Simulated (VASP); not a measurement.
Set up this calculation in VASP 6.6.1, as the native input.

```
Task                   : single point
Functional             : PBE
Potentials or basis    : VASP PAW PBE potentials, release 64 (Ir)
Cutoff                 : 500 eV
k mesh                 : 18 × 18 × 18
Occupations            : gaussian, width 0.1 eV
Spin                   : no spin polarisation
Dipole correction      : no
Further INCAR settings : ALGO = Normal; EDIFF = 1e-06; NBANDS = 10
```

The structure of Ir lies in POSCAR:

```
Ir
1.0
    0.0000000000      1.9351387633      1.9351387633
    1.9351387633      0.0000000000      1.9351387633
    1.9351387633      1.9351387633      0.0000000000
Ir
1
Direct
    0.0000000000      0.0000000000      0.0000000000
```

One way to write it, as run:

INCAR

```
SYSTEM = Ir
  ALGO = Normal
  EDIFF = 1E-6
  ENCUT = 500
  GGA = PE
  GGA_COMPAT = .False.
  ISIF = 2
  ISMEAR = 0
  LASPH = .True.
  LCHARG = .False.
  LREAL = .False.
  LWAVE = .False.
  NBANDS = 10
  NELM = 120
  PREC = Accurate
  SIGMA = 0.1
```

KPOINTS

```
k-points
0
Gamma
  18 18 18
  0 0 0
```

Potentials or basis: VASP PAW PBE potentials, release 64 (Ir).

Command:

```sh
$ cat potpaw_PBE.64/Ir/POTCAR > POTCAR
$ mpirun -np 1 vasp_std > vasp.out
```

It gave:

```json
{
  "Pressure": "0.6 GPa",
  "Band gap on the k mesh": "zero (an odd number of electrons rules out a gap without spin polarisation)"
}
```

Caveat: spin-orbit coupling is left out, which moves the levels of the heavy elements.

Wall time 22 s on 1 thread of Intel Xeon 8481C, with other jobs on the host, peak memory 0.15 GiB.
